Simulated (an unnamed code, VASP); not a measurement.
# Two plane-wave programs on In4Sb3As

Contents of INCAR:

```
PREC     = Accurate       # precision mode
ENCUT    = 600            # plane-wave cutoff, eV
EDIFF    = 1E-6           # SCF threshold, eV
ISMEAR   = 0              # smearing method
SIGMA    = 0.1            # smearing width, eV
LREAL    = False          # projectors in reciprocal space
LASPH    = True           # aspherical terms in the spheres
NELM     = 100            # most SCF steps
ALGO     = Normal         # electronic algorithm
ISIF     = 3              # what is computed and relaxed
LWAVE    = False          # write WAVECAR
LCHARG   = False          # write CHGCAR
GGA      = PE             # functional
IBRION   = 2              # ionic algorithm
NSW      = 90             # ionic steps
EDIFFG   = -0.04          # ionic threshold
```

File KPOINTS:

```
Automatic mesh
0
Gamma
  6 6 2
```

Contents of POSCAR:

```
In4Sb3As
1.0
    4.2342082100      0.0000000000      0.0000000000
   -2.1171041000      3.6669318700      0.0000000000
    0.0000000000      0.0000000000     13.9237350800
In Sb As
4 3 1
Direct
    0.6666666700      0.3333333300      0.2502940600
    0.6666666700      0.3333333300      0.7502940600
    0.3333333300      0.6666666700      0.0002940600
    0.3333333300      0.6666666700      0.5002940600
    0.6666666700      0.3333333300      0.4374559200
    0.3333333300      0.6666666700      0.1874559200
    0.3333333300      0.6666666700      0.6874559200
    0.6666666700      0.3333333300      0.9374559200
```

Input for the unnamed code:

```yaml
crystal:
  lattice:
    - [4.23420821, 0.0, 0.0]
    - [-2.1171041, 3.66693187, 0.0]
    - [0.0, 0.0, 13.92373508]
  atoms:
    - { symbol: In, position: [0.66666667, 0.33333333, 0.25029406] }
    - { symbol: In, position: [0.66666667, 0.33333333, 0.75029406] }
    - { symbol: In, position: [0.33333333, 0.66666667, 0.00029406] }
    - { symbol: In, position: [0.33333333, 0.66666667, 0.50029406] }
    - { symbol: Sb, position: [0.66666667, 0.33333333, 0.43745592] }
    - { symbol: Sb, position: [0.33333333, 0.66666667, 0.18745592] }
    - { symbol: Sb, position: [0.33333333, 0.66666667, 0.68745592] }
    - { symbol: As, position: [0.66666667, 0.33333333, 0.93745592] }
basis:
  ecutwfc: 420
kpoints:
  mp_grid: { grid: [6, 6, 2] }
hamiltonian:
  xc: pbe
scf:
  occupations: { method: gaussian, width: 0.1 }
  lower_state_search: "off"
output:
  forces: true
  stress: true
  eigenvalues: true
relax:
  adjacent_minimum: "off"
  f_tol: 0.04
  max_steps: 70
  cell: { stress_tol: 0.4 }
```

Alike in both runs: task relaxation of cell and atoms; functional PBE; k mesh 6 × 6 × 2; occupations gaussian, width 0.1 eV; no spin polarisation.

|  | VASP | unnamed code |
| --- | --- | --- |
| version | VASP 6.6.1 | unnamed code |
| potentials or method | VASP PAW PBE potentials, release 64 (In_d, Sb, As), cutoff 600 eV | scalar-relativistic, plane waves, PAW |
| valence electrons in the cell | 72 | 112 |

The unnamed code gave:

* gap on the k mesh at the Fermi level, each at its own relaxed structure (eV): none
* relaxed volume (Å³/atom): 34.67
* relaxed length of the cell vector where the two differ most in proportion (Å): 4.603

What did VASP give for the same quantities?

gap on the k mesh at the Fermi level, each at its own relaxed structure (eV): none; relaxed volume (Å³/atom): 34.76; relaxed length of the cell vector where the two differ most in proportion (Å): 4.607.

A gap of «none» marks a metal or a gap that the smearing closes. VASP's potentials hold 72 valence electrons a cell and the unnamed code's 112, so a difference there can come from the potentials and not from the codes.

Neither program's run includes spin-orbit coupling. Noted on VASP's run: the volume moved by over 15 %.

How long it took:

- unnamed code: 275 s of wall time on 1 thread of an Intel Xeon at 2.5 GHz (Skylake/Cascade Lake), started by `dft run input.yaml --threads 1 --pin off --max-ram 2560MiB --backend cpu --events-out ev --progress --plain --runs-dir out`.

Each run was timed once on a shared host, so it is rough. The unnamed code's time covers its whole relaxation, of 7 steps. The unnamed code was a development build.
